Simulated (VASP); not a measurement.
## CoPtO2: single point with PBE

Crystal: CoPtO2.

```
Co Pt O
1.0
     1.41000    0.81406    5.93600
    -1.41000    0.81406    5.93600
     0.00000   -1.62813    5.93600
Co Pt O
1 1 2
Cartesian
  0.0000 0.0000 8.9040
  0.0000 0.0000 0.0000
  0.0000 0.0000 15.8092
  0.0000 0.0000 1.9988
```

```json
{"Program": "VASP 6.6.1", "Task": "single point", "Functional": "PBE", "Potentials or basis": "VASP PAW PBE potentials, release 64 (Co, Pt, O)", "Cutoff": "520 eV", "k mesh": "14 × 14 × 14", "Occupations": "gaussian, width 0.03 eV", "Spin": "no spin polarisation", "Dipole correction": "no", "Further INCAR settings": "ALGO = Normal; EDIFF = 1e-06; NBANDS = 24"}
```

The pressure is 7.4 GPa and the largest force is 0.098 eV/Å.

Forces in eV/Å, atoms in the order of the input:
```
Co   0.000  0.000  0.000
Pt   0.000  0.000  0.000
O    0.000  0.000  0.098
O    0.000  0.000 -0.098
```

Stress tensor (GPa, compression positive):
```
7.29 0.00 0.00
0.00 7.29 0.00
0.00 0.00 7.69
```

Levels at points of the mesh, in eV from the Fermi level:
```csv
k point,band 12,band 13,band 14,band 15,band 16,band 17,band 18,band 19,band 20,band 21
"(0.00, 0.00, 0.00)",-2.12,-2.12,-1.80,-1.80,-1.70,1.71,1.71,2.61,5.37,8.88
"(0.50, 0.00, 0.00)",-1.64,-1.41,-1.17,-0.16,0.89,1.12,1.17,2.29,6.95,9.85
"(0.50, 0.50, 0.00)",-2.04,-1.40,-1.20,-0.16,0.01,1.60,2.06,2.29,7.61,8.88
"(0.50, 0.50, 0.50)",-2.03,-2.03,-1.05,-0.94,-0.94,1.28,1.28,3.80,4.36,8.61
```

It took 30 min on 1 thread of AMD EPYC 7R13 (shared host), peak memory 0.52 GiB.

Caveat: spin-orbit coupling is left out, which moves the levels of the heavy elements; an odd number of electrons without spin polarisation forces a metal; a magnetic or distorted state may lie lower; the run has no spin polarisation; semilocal functionals often make such compounds metallic where correlation or magnetic order opens a gap, which also shifts bond lengths. With open d or f shells a metallic result of PBE can be an artefact of self-interaction; +U or a hybrid may open a gap.
